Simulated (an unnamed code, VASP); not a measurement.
## Al2Cu in VASP and in the unnamed code

File INCAR:

```
PREC = Accurate
ENCUT = 600
EDIFF = 1E-7
ISMEAR = 0
SIGMA = 0.1
LREAL = False
LASPH = True
NELM = 60
ALGO = Fast
ISIF = 3
LWAVE = False
LCHARG = False
GGA = CA
IBRION = 2
NSW = 100
EDIFFG = -0.002
```

The input KPOINTS:

```
regular mesh
0
Gamma
  14 14 20
```

POSCAR

```
Al2Cu
1.0
    4.1051820000      0.0000000000      0.0000000000
    0.0000000000      4.1051820000      0.0000000000
    0.0000000000      0.0000000000      2.8913130000
Al Cu
2 1
Direct
    0.5000000000      0.0000000000      0.5000000000
    0.0000000000      0.5000000000      0.5000000000
    0.0000000000      0.0000000000      0.0000000000
```

Input for the unnamed code:

```yaml
crystal:
  lattice:
    - [4.105182, 0.0, 0.0]
    - [0.0, 4.105182, 0.0]
    - [0.0, 0.0, 2.891313]
  atoms:
    - { symbol: Al, position: [0.5, 0.0, 0.5] }
    - { symbol: Al, position: [0.0, 0.5, 0.5] }
    - { symbol: Cu, position: [0.0, 0.0, 0.0] }
basis:
  ecutwfc: 420
kpoints:
  mp_grid: { grid: [14, 14, 20] }
hamiltonian:
  xc: lda
  pseudopotentials: { kind: paw, paw: { folder: soft_1 } }
scf:
  occupations: { method: gaussian, width: 0.1 }
output:
  forces: true
  stress: true
  eigenvalues: true
relax:
  adjacent_minimum: "off"
  f_tol: 0.002
  max_steps: 80
  cell: { stress_tol: 0.02 }
```

Alike in both runs: task relaxation of cell and atoms; functional LDA; k mesh 14 × 14 × 20; occupations gaussian, width 0.1 eV; no spin polarisation.

```csv
,VASP,unnamed code
version,VASP 6.6.1,unnamed code
potentials or method,"VASP PAW LDA potentials, release 64 (Al, Cu), cutoff 600 eV","scalar-relativistic, plane waves, PAW"
valence electrons in the cell,17,25
```

The unnamed code gave:

| Property | Result |
| --- | --- |
| gap on the k mesh at the Fermi level, each at its own relaxed structure (eV) | none |
| relaxed volume (Å³/atom) | 15.36 |
| relaxed cell length with the largest relative difference (Å) | 4.051 |

Task: Estimate VASP's values.

Result: gap on the k mesh at the Fermi level, each at its own relaxed structure (eV): none; relaxed volume (Å³/atom): 15.40; relaxed cell length with the largest relative difference (Å): 4.055.

LDA's correlation is that of Perdew and Zunger in VASP and of Perdew and Wang (1992) in the unnamed code. A gap of «none» marks a metal or a gap that the smearing closes. VASP's potentials hold 17 valence electrons a cell and the unnamed code's 25, so a difference there can come from the potentials and not from the codes.

Cost of the runs:

- unnamed code: 24 s of wall time on 4 threads of an Arm Neoverse V2, started by `dft run input.yaml --threads 4 --pin off --max-ram 10240MiB --backend cpu --events-out ev --progress --plain --runs-dir out`.

Each time is that of a single run on a shared host, so it is rough. The unnamed code's time covers its whole relaxation, of 5 steps. The unnamed code was a development build. These times show the scale of the cost.
